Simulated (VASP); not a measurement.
A run of VASP 6.6.1 is set up as follows.

Contents of INCAR:

```
PREC     = Accurate       # precision mode
ENCUT    = 520            # plane-wave cutoff, eV
EDIFF    = 1E-7           # SCF threshold, eV
ISMEAR   = 0              # smearing method
SIGMA    = 0.1            # smearing width, eV
LREAL    = False          # projectors in reciprocal space
LASPH    = True           # aspherical terms in the spheres
NELM     = 150            # most SCF steps
ALGO     = Normal         # electronic algorithm
ISIF     = 2              # what is computed and relaxed
LWAVE    = False          # write WAVECAR
LCHARG   = False          # write CHGCAR
ISPIN    = 2              # spin polarisation
MAGMOM   = 0 1.31 0.17 0.17 0.17 # initial moments
LORBIT   = 11             # projections on sites
LMAXMIX  = 4              # l up to which the mixer works
GGA      = PE             # functional
NBANDS   = 30             # bands
```

The input KPOINTS:

```
Automatic mesh
0
Gamma
  8 8 8
```

POSCAR

```
CaCoS3
1.0
    4.5413378425      0.0000000000      0.0000000000
    0.0000000000      4.5413378425      0.0000000000
    0.0000000000      0.0000000000      4.5413378425
Ca Co S
1 1 3
Direct
    0.0000000000      0.0000000000      0.0000000000
    0.5000000000      0.5000000000      0.5000000000
    0.5000000000      0.0000000000      0.5000000000
    0.5000000000      0.5000000000      0.0000000000
    0.0000000000      0.5000000000      0.5000000000
```

Potentials or basis: VASP PAW PBE potentials, release 64 (Ca_sv, Co, S).

Command:

```bash
$ cat potpaw_PBE.64/Ca_sv/POTCAR potpaw_PBE.64/Co/POTCAR potpaw_PBE.64/S/POTCAR > POTCAR
$ mpirun -np 1 vasp_std > vasp.out
```

(1) What does it give for the pressure?

(2) What does it give for the net moment?

(3) What does it give for the site moments?

Results:

(1) -0.1 GPa.

(2) 1.38 μB per cell.

(3) Ca +0.01; Co +0.87; S +0.11 μB.

Caveat: a cell with one magnetic atom can't hold antiferromagnetic order, which such compounds often take.

The PBE single point behind this (5 atoms in its input) needed 1.7 min of wall time on one MPI rank of Intel Xeon 6975P-C (Granite Rapids). The host was shared with other jobs.
